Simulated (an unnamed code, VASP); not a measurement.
## MnI3 in VASP and in the unnamed code

```
CELL_PARAMETERS angstrom
5.74930 0.00000 0.00000
0.00000 5.74930 0.00000
0.00000 0.00000 5.74930
ATOMIC_POSITIONS crystal
Mn 0.00000 0.00000 0.00000
I 0.50000 0.00000 0.00000
I 0.00000 0.00000 0.50000
I 0.00000 0.50000 0.00000
```

Alike in both runs: task single point; functional PBE; k mesh 4 × 4 × 4; occupations gaussian, width 0.05 eV; collinear spin; Hubbard terms Mn d U = 3.9 eV.

```csv
,VASP,unnamed code
version,VASP 6.6.1,unnamed code
potentials or method,"VASP PAW PBE potentials, release 64 (Mn_pv, I)","scalar-relativistic, plane waves, PAW"
plane-wave cutoff (eV),500,420
valence electrons in the cell,34,66
```

```tsv
	VASP	unnamed code	unnamed code less VASP
gap on the k mesh at the Fermi level (eV)	none	none	-
pressure (GPa)	-0.1	0.0	+0.15
net moment per atom (μB)	1.09	1.09	0.000
size of the moment on the site where the two differ most (μB)	4.53	4.58	+0.046
```

Site moments also hang on the region over which each program counts them. The programs project onto different local orbitals, so the same U acts differently, and such runs can settle in different states. A gap of «none» marks a metal or a gap that the smearing closes. VASP's potentials hold 34 valence electrons a cell and the unnamed code's 66, so a difference there can come from the potentials and not from the codes. The unnamed code's warnings: filled band counts differ across k points.

Neither program's run includes spin-orbit coupling.

Cost of the runs:

|  | VASP | unnamed code |
| --- | --- | --- |
| wall time | not given | 6.9 s |
| run on | 1 core | 2 threads |
| processor | Intel Xeon 8259CL | Arm Neoverse V2 |
| launch command | `mpirun -np 1 vasp_std > vasp.out` | `dft run input.yaml --threads 2 --pin off --max-ram 2662MiB --backend cpu --events-out ev --progress --plain --runs-dir out` |

Each time is that of a single run on a host shared with other jobs, which can slow it. A run may also have computed things that aren't shown. The unnamed code was a development build.
